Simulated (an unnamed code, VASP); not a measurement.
# Ta: VASP beside the unnamed code

```xyz
2
Lattice="2.9003 0.0000 0.0000 -1.4501 2.5117 0.0000 0.0000 0.0000 5.1425" Properties=species:S:1:pos:R:3 pbc="T T T"
Ta    0.0000    0.0000    0.0000
Ta    0.0000    1.6745    2.5713
```

Alike in both runs: task single point; functional PBE; k mesh 30 × 30 × 20; occupations gaussian, width 0.1 eV; no spin polarisation.

|  | VASP | unnamed code |
| --- | --- | --- |
| version | VASP 6.6.1 | unnamed code |
| potentials or method | VASP PAW PBE potentials, release 64 (Ta_pv) | scalar-relativistic, plane waves, PAW |
| plane-wave cutoff (eV) | 500 | 420 |
| valence electrons in the cell | 22 | 26 |

|  | VASP | unnamed code | unnamed code less VASP |
| --- | --- | --- | --- |
| gap on the k mesh at the Fermi level (eV) | none | none | - |
| pressure (GPa) | 0.1 | 0.1 | -0.06 |

A gap of «none» marks a metal or a gap that the smearing closes. The functional is the same, so the differences come from potentials, cutoffs and numerics. VASP's potentials hold 22 valence electrons a cell and the unnamed code's 26, so a difference there can come from the potentials and not from the codes.

Neither program's run includes spin-orbit coupling.

Cost of the runs:

- unnamed code: 76 s of wall time on 1 thread of an Intel Xeon at 2.5 GHz (Skylake/Cascade Lake), started by `dft run input.yaml --threads 1 --pin off --max-ram 2560MiB --backend cpu --events-out ev --progress --plain --runs-dir out`.

Each time is that of a single run on a host shared with other jobs, which can slow it. A time includes anything else that the run computed. The unnamed code was a development build. These times show the scale of the cost.
